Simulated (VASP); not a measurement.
**PbSO: single point with PBE0**

PbSO, a slab with vacuum:

```xyz
3
Lattice="3.6009 0.0000 0.0000 -1.8004 3.1184 0.0000 0.0000 0.0000 29.3659" Properties=species:S:1:pos:R:3 pbc="T T T"
Pb    0.0000    0.0000    9.2121
O     0.0000    2.0790   10.1590
S     1.8004    1.0395    7.6289
```

| Property | Result |
| --- | --- |
| Program | VASP 6.6.1 |
| Task | single point |
| Functional | PBE0 |
| Potentials or basis | VASP PAW PBE potentials, release 64 (Pb_d, O, S) |
| Cutoff | 520 eV |
| k mesh | 6 × 6 × 1 |
| Occupations | gaussian, width 0.01 eV |
| Spin | no spin polarisation |
| Dipole correction | yes |
| Grid for exact exchange (PRECFOCK) | Normal |
| Further INCAR settings | ALGO = Normal; EDIFF = 1e-06; NBANDS = 20 |
| Share of exact exchange | 0.25 |

| Property | Result |
| --- | --- |
| Largest force | 0.350 eV/Å |
| Band gap on the k mesh | 1.60 eV |
| Ionisation potential of the upper face | 7.55 eV |

Forces on the atoms (eV/Å):
```
Pb   0.000  0.000 -0.126
O    0.000  0.000 -0.224
S    0.000  0.000  0.350
```

Levels at points of the mesh, in eV from the valence-band top:
| k point | band 9 | band 10 | band 11 | band 12 | band 13 | band 14 | band 15 | band 16 | band 17 | band 18 |
| --- | --- | --- | --- | --- | --- | --- | --- | --- | --- | --- |
| (0.00, 0.00, 0.00) | -2.50 | -2.50 | -1.89 | 0.00 | 0.00 | 1.60 | 5.90 | 7.34 | 7.43 | 7.66 |
| (0.50, 0.00, 0.00) | -4.94 | -3.66 | -2.60 | -1.13 | -0.54 | 2.47 | 6.60 | 8.52 | 9.47 | 10.08 |

It took 69 min on 1 thread of Intel Xeon 8259CL, with other jobs on the host, peak memory 0.56 GiB.

Caveat: the PAW data sets were made with another functional, which shifts forces and pressure a little; spin-orbit coupling is left out, which moves the levels of the heavy elements.
